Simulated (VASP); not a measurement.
Wanted: the native input for a VASP 6.6.1 run.

```
Task                   : single point
Functional             : PBE
Dispersion             : D3(BJ)
Potentials or basis    : VASP PAW PBE potentials, release 64 (Cd, Te, Mg)
Cutoff                 : 520 eV
k mesh                 : 4 × 4 × 2
Occupations            : fermi-dirac, width 0.05 eV
Spin                   : no spin polarisation
Dipole correction      : no
Further INCAR settings : ALGO = Normal; EDIFF = 1e-06; NBANDS = 21
```

The structure of MgCdTe2 lies in POSCAR:

```
MgCdTe2
1.0
    3.2194050000      3.2194050000      0.0000000000
   -3.2194050000      3.2194050000      0.0000000000
    0.0000000000      0.0000000000      6.4829680000
Cd Te Mg
1 2 1
Direct
    0.9970150000      0.9977610000      0.9984700000
    0.5024930000      0.9984250000      0.2537740000
    0.9939190000      0.4964720000      0.7527470000
    0.4976470000      0.4977630000      0.5003970000
```

The input as run:

INCAR

```
SYSTEM = MgCdTe2
PREC     = Accurate       ! precision mode
ENCUT    = 520            ! plane-wave cutoff, eV
EDIFF    = 1E-6           ! SCF threshold, eV
ISMEAR   = -1             ! smearing method
SIGMA    = 0.05           ! smearing width, eV
LREAL    = .FALSE.        ! projectors in reciprocal space
LASPH    = .TRUE.         ! aspherical terms in the spheres
NELM     = 120            ! most SCF steps
ALGO     = Normal         ! electronic algorithm
ISIF     = 2              ! what is computed and relaxed
LWAVE    = .FALSE.        ! write WAVECAR
LCHARG   = .FALSE.        ! write CHGCAR
GGA      = PE             ! functional
IVDW     = 12             ! dispersion correction
NBANDS   = 21             ! bands
GGA_COMPAT= .FALSE.
```

KPOINTS

```
Automatic mesh
0
G
  4 4 2
  0 0 0
```

Potentials or basis: VASP PAW PBE potentials, release 64 (Cd, Te, Mg).

The run is started by

```bash
$ cat potpaw_PBE.64/Cd/POTCAR potpaw_PBE.64/Te/POTCAR potpaw_PBE.64/Mg/POTCAR > POTCAR
$ mpirun -np 1 vasp_std > vasp.out
```

It gave:

* Pressure: 0.4 GPa
* Largest force: 0.457 eV/Å
* Band gap on the k mesh: 1.51 eV
* Dispersion energy per atom: -0.318 eV

Caveat: the k points lie up to 0.48 Å⁻¹ apart; three body term missing; spin-orbit coupling is left out, which moves the levels of the heavy elements.

Run time: 47 s on 1 thread of Intel(R) Xeon(R) Processor (Emerald Rapids), on a shared host, peak memory 0.28 GiB.
